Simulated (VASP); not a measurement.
Wanted: the native input for a VASP 6.6.1 run.

| Property | Result |
| --- | --- |
| Task | single point |
| Functional | PBEsol |
| Potentials or basis | VASP PAW PBE potentials, release 64 (Ta_pv) |
| Cutoff | 520 eV |
| k mesh | 8 × 8 × 1 |
| Occupations | fermi-dirac, width 0.08 eV |
| Spin | no spin polarisation |
| Dipole correction | yes |
| k mesh for the DOS | 12 × 12 × 1 |
| Occupations for the DOS | tetrahedron |
| Further INCAR settings | ALGO = Normal; EDIFF = 1e-07; NBANDS = 36 |

System: Ta, a slab with vacuum.

```xyz
5
Lattice="4.6405 0.0000 0.0000 -2.3202 4.0188 0.0000 0.0000 0.0000 19.7889" Properties=species:S:1:pos:R:3 pbc="T T T"
Ta    3.4803    0.6698    8.0000
Ta   -1.1601    3.3490    8.9472
Ta    1.1601    2.0094    9.8945
Ta    3.4803    0.6698   10.8417
Ta   -1.1601    3.3490   11.7889
```

One way to write it, as run:

POSCAR

```
Ta
1.0
    4.6404568516      0.0000000000      0.0000000000
   -2.3202284258      4.0187535186      0.0000000000
    0.0000000000      0.0000000000     19.7889000000
Ta
5
Direct
    0.8333333330      0.1666666670      0.4042666053
    0.1666666670      0.8333333330      0.4521333025
    0.5000000000      0.5000000000      0.5000000000
    0.8333333330      0.1666666670      0.5478666975
    0.1666666670      0.8333333330      0.5957333947
```

INCAR.step1

```
PREC = Accurate ; ENCUT = 520
EDIFF = 1E-7 ; ISMEAR = -1
SIGMA = 0.08 ; LREAL = F
LASPH = T ; NELM = 100
ALGO = Normal ; ISIF = 2
LWAVE = F ; LCHARG = T
LMAXMIX = 4 ; LDIPOL = T
IDIPOL = 3 ; DIPOL = 0.5 0.5 0.500
GGA = PS ; NBANDS = 36
```

KPOINTS.step1

```
Automatic mesh
0
Gamma
  8 8 1
```

INCAR.step2

```
PREC = Accurate ; ENCUT = 520
EDIFF = 1E-7 ; ISMEAR = -5
SIGMA = 0.08 ; LREAL = F
LASPH = T ; NELM = 100
ALGO = Normal ; ISIF = 2
LWAVE = F ; LCHARG = F
LMAXMIX = 4 ; LDIPOL = T
IDIPOL = 3 ; DIPOL = 0.5 0.5 0.500
GGA = PS ; LORBIT = 11
NBANDS = 36 ; NEDOS = 1001
ICHARG = 11
```

KPOINTS.step2

```
Automatic mesh
0
Gamma
  12 12 1
```

Potentials or basis: VASP PAW PBE potentials, release 64 (Ta_pv).

Command:

```sh
$ cat potpaw_PBE.64/Ta_pv/POTCAR > POTCAR
$ cp INCAR.step1 INCAR
$ cp KPOINTS.step1 KPOINTS
$ mpirun -np 1 vasp_std > vasp.out
$ cp INCAR.step2 INCAR
$ cp KPOINTS.step2 KPOINTS
$ mpirun -np 1 vasp_std > vasp.out
```

Results of the run:

The valence electrons inside the program's atomic spheres are Ta 8.76, 8.93, 8.79 (each value once).

It took 5 min on 1 thread of AMD EPYC 9R45 96-Core Processor (Zen 5), on a shared host, peak memory 0.48 GiB.
